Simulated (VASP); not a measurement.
In3Se, 4 atoms in the cell. The typed cell holds 4 atoms: a = 4.794 Å, b = 4.803 Å, c = 4.774 Å, α = 90.40°, β = 89.91°, γ = 90.02°. 

```yaml
Program: VASP 6.6.1
Task: single point
Functional: PBE
Potentials_or_basis: VASP PAW PBE potentials, release 64 (In_d, Se)
Cutoff: 520 eV
k_mesh: 6 × 6 × 6
Occupations: gaussian, width 0.1 eV
Spin: no spin polarisation
Dipole_correction: no
Further_INCAR_settings: ALGO = Normal; EDIFF = 1e-06; NBANDS = 30
```

Potentials or basis: VASP PAW PBE potentials, release 64 (In_d, Se).

Run with:

```bash
$ cat potpaw_PBE.64/In_d/POTCAR potpaw_PBE.64/Se/POTCAR > POTCAR
$ mpirun -np 1 vasp_std > vasp.out
```

Hardware: 1 thread of Intel(R) Xeon(R) Platinum 8488C (Sapphire Rapids) (shared host).

**Question.** Estimate the wall time of this run.

**Answer.** Wall time 2.4 min on 1 thread of Intel(R) Xeon(R) Platinum 8488C (Sapphire Rapids), with other jobs on the host, peak memory 0.41 GiB. Counts: scf iterations 13, k points 112.
